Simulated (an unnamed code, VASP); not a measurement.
# One calculation of Ga2GeSe2, two programs

INCAR

```
SYSTEM = Ga2GeSe2
  ALGO = Normal
  EDIFF = 1E-7
  ENCUT = 520
  GGA = PE
  ISIF = 2
  ISMEAR = 0
  LASPH = .True.
  LCHARG = .False.
  LREAL = .False.
  LWAVE = .False.
  NBANDS = 34
  NELM = 80
  PREC = Accurate
  SIGMA = 0.1
```

KPOINTS

```
k-points
0
Gamma
  6 6 6
  0 0 0
```

Contents of POSCAR:

```
Ga2GeSe2
1.0
   -2.1610998500      2.1610998500      5.9189590700
    2.1610998500     -2.1610998500      5.9189590700
    2.1610998500      2.1610998500     -5.9189590700
Ga Ge Se
2 1 2
Direct
    0.3750000000      0.3750000000      0.0000000000
    0.6250000000      0.6250000000      0.0000000000
    0.0000000000      0.0000000000      0.0000000000
    0.7500000000      0.2500000000      0.5000000000
    0.2500000000      0.7500000000      0.5000000000
```

Input for the unnamed code:

```yaml
crystal:
  lattice:
    - [-2.16109985, 2.16109985, 5.91895907]
    - [2.16109985, -2.16109985, 5.91895907]
    - [2.16109985, 2.16109985, -5.91895907]
  atoms:
    - { symbol: Ga, position: [0.375, 0.375, 0.0] }
    - { symbol: Ga, position: [0.625, 0.625, 0.0] }
    - { symbol: Ge, position: [0.0, 0.0, 0.0] }
    - { symbol: Se, position: [0.75, 0.25, 0.5] }
    - { symbol: Se, position: [0.25, 0.75, 0.5] }
basis:
  ecutwfc: 420
kpoints:
  mp_grid: { grid: [6, 6, 6] }
hamiltonian:
  xc: pbe
scf:
  occupations: { method: gaussian, width: 0.1 }
  lower_state_search: "off"
output:
  forces: true
  stress: true
  eigenvalues: true
```

Change from the starting cell: species swapped into the NdCo2B2 type (I4/mmm, No. 139).

Alike in both runs: task single point; functional PBE; k mesh 6 × 6 × 6; occupations gaussian, width 0.1 eV; no spin polarisation.

|  | VASP | unnamed code |
| --- | --- | --- |
| version | VASP 6.6.1 | unnamed code |
| potentials or method | VASP PAW PBE potentials, release 64 (Ga_d, Ge_d, Se) | scalar-relativistic, plane waves, PAW |
| plane-wave cutoff (eV) | 520 | 420 |
| valence electrons in the cell | 52 | 72 |

|  | VASP | unnamed code | unnamed code less VASP |
| --- | --- | --- | --- |
| gap on the k mesh at the Fermi level (eV) | none | none | - |
| pressure (GPa) | 3.3 | 3.2 | -0.10 |
| traceless stress, the component that is largest in VASP (GPa) | -4.95 | -4.94 | +0.006 |
| rms of the force components (eV/Å) | 0.338 | 0.331 | -0.0068 |

Atom by atom the forces differ by 0.007 eV/Å (rms over components). A gap of «none» marks a metal or a gap that the smearing closes. The functional is the same, so the differences come from potentials, cutoffs and numerics. VASP's potentials hold 52 valence electrons a cell and the unnamed code's 72, so a difference there can come from the potentials and not from the codes.

How long it took:

- unnamed code: 14 s of wall time on 1 thread of an Intel Xeon at 2.5 GHz (Skylake/Cascade Lake), started by `dft run input.yaml --threads 1 --pin off --max-ram 2560MiB --backend cpu --events-out ev --progress --plain --runs-dir out`.

Each run was timed once on a shared host, so it is rough. A run may also have computed things that aren't shown. The unnamed code was a development build.
